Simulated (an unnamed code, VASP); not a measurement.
Al: VASP beside the unnamed code

The input INCAR:

```
SYSTEM = Al
ALGO = Normal
DIPOL = 0.5 0.5 0.500
EDIFF = 1E-7
ENCUT = 520
GGA = PE
IDIPOL = 3
ISIF = 2
ISMEAR = -1
LASPH = .True.
LCHARG = .True.
LDIPOL = .True.
LELF = .True.
LREAL = .False.
LVACPOTAV = .True.
LVHAR = .True.
LWAVE = .False.
NBANDS = 16
NELM = 80
PREC = Accurate
SIGMA = 0.08
```

The input KPOINTS:

```
k-points
0
Gamma
  13 9 1
  0 0 0
```

The input POSCAR:

```
Al
1.0
    2.8574853682      0.0000000000      0.0000000000
    0.0000000000      4.0410945620      0.0000000000
    0.0000000000      0.0000000000     21.7150000000
Al
5
Direct
    0.0000000000      0.0000000000      0.3684096079
    0.5000000000      0.5000000000      0.4342048037
    0.0000000000      0.0000000000      0.5000000000
    0.5000000000      0.5000000000      0.5657951963
    0.0000000000      0.0000000000      0.6315903921
```

Input for the unnamed code:

```yaml
crystal:
  lattice:
    - [2.8574853682, 0.0, 0.0]
    - [0.0, 4.041094562, 0.0]
    - [0.0, 0.0, 21.715]
  atoms:
    - { symbol: Al, position: [0.0, 0.0, 0.3684096079] }
    - { symbol: Al, position: [0.5, 0.5, 0.4342048037] }
    - { symbol: Al, position: [0.0, 0.0, 0.5] }
    - { symbol: Al, position: [0.5, 0.5, 0.5657951963] }
    - { symbol: Al, position: [0.0, 0.0, 0.6315903921] }
kpoints:
  mp_grid: { grid: [13, 9, 1] }
scf:
  occupations: { method: fermi_dirac, width: 0.08 }
hamiltonian:
  xc: pbe
  pseudopotentials: { kind: all_electron, lapw: { basis_error: 0.001 } }
output:
  forces: true
  stress: true
  eigenvalues: true
  populations: true
  dos: { projected: true, de: 0.2, e_range: [-14, 8] }
efield:
  axis: 3
  amplitude: 0
  dipole_correction: true
```

Alike in both runs: task single point; functional PBE; k mesh 13 × 9 × 1; occupations fermi-dirac, width 0.08 eV; no spin polarisation.

|  | VASP | unnamed code |
| --- | --- | --- |
| version | VASP 6.6.1 | unnamed code |
| potentials or method | VASP PAW PBE potentials, release 64 (Al), cutoff 520 eV | all-electron LAPW, scalar-relativistic |

```tsv
	VASP	unnamed code	unnamed code less VASP
rms of the force components (eV/Å)	0.120	0.120	0.0000
```

Atom by atom the forces differ by 0.000 eV/Å (rms over components). The unnamed code ran all-electron here, and VASP with PAW potentials.

Time and hardware:

- unnamed code: 41 s of wall time on 2 threads of an Arm Neoverse N1, started by `dft run input.yaml --threads 2 --pin off --max-ram 4096MiB --backend cpu --events-out ev --progress --plain --runs-dir out`.

Each time is that of a single run on a shared host, so it is rough. A run may also have computed things that aren't shown. The unnamed code was a development build.
